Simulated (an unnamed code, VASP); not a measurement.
## B3N4 in VASP and in the unnamed code

```
N B
1.0
     5.01078    0.00000    0.00000
    -1.25270    3.37591    0.00000
     0.00000    0.00000   23.44094
N B
8 6
Direct
  0.02252 0.09009 0.17064
  0.52252 0.09009 0.17064
  0.30695 0.22778 0.26105
  0.80695 0.22778 0.26105
  0.08665 0.34663 0.35335
  0.58665 0.34663 0.35335
  0.46871 0.62488 0.52647
  0.46871 0.62488 0.57340
  0.28421 0.13682 0.20075
  0.78421 0.13682 0.20075
  0.06735 0.26942 0.28955
  0.56735 0.26942 0.28955
  0.34371 0.37488 0.38142
  0.84371 0.37488 0.38142
```

Alike in both runs: task single point; functional PBE; dispersion D3(BJ); k mesh 6 × 8 × 1; occupations gaussian, width 0.05 eV; no spin polarisation.

|  | VASP | unnamed code |
| --- | --- | --- |
| version | VASP 6.6.1 | unnamed code |
| potentials or method | VASP PAW PBE potentials, release 64 (N, B) | scalar-relativistic, plane waves, PAW |
| plane-wave cutoff (eV) | 520 | 420 |
| valence electrons in the cell | 58 | 58 |

VASP gave:

| Property | Result |
| --- | --- |
| gap on the k mesh at the Fermi level (eV) | none |
| rms of the force components (eV/Å) | 1.169 |

What did the unnamed code give for the same quantities?

gap on the k mesh at the Fermi level (eV): none; rms of the force components (eV/Å): 1.072.

A gap of «none» marks a metal or a gap that the smearing closes. The unnamed code's warnings: vacuum below fermi.

Noted on VASP's run: the standard files for N, O and F lose accuracy on very short bonds.

How long it took:

|  | VASP | unnamed code |
| --- | --- | --- |
| wall time | not given | 175 s |
| run on | 1 core | 1 thread |
| processor | AMD EPYC 9R45 (Zen 5) | Arm Neoverse N1 |
| launch command | `mpirun -np 1 vasp_std > vasp.out` | `dft run input.yaml --threads 1 --pin off --max-ram 3072MiB --backend cpu --events-out ev --progress --plain --runs-dir out` |

Each run was timed once on a shared host, so it is rough. A run may also have computed things that aren't shown. The unnamed code was a development build. These times show the scale of the cost.
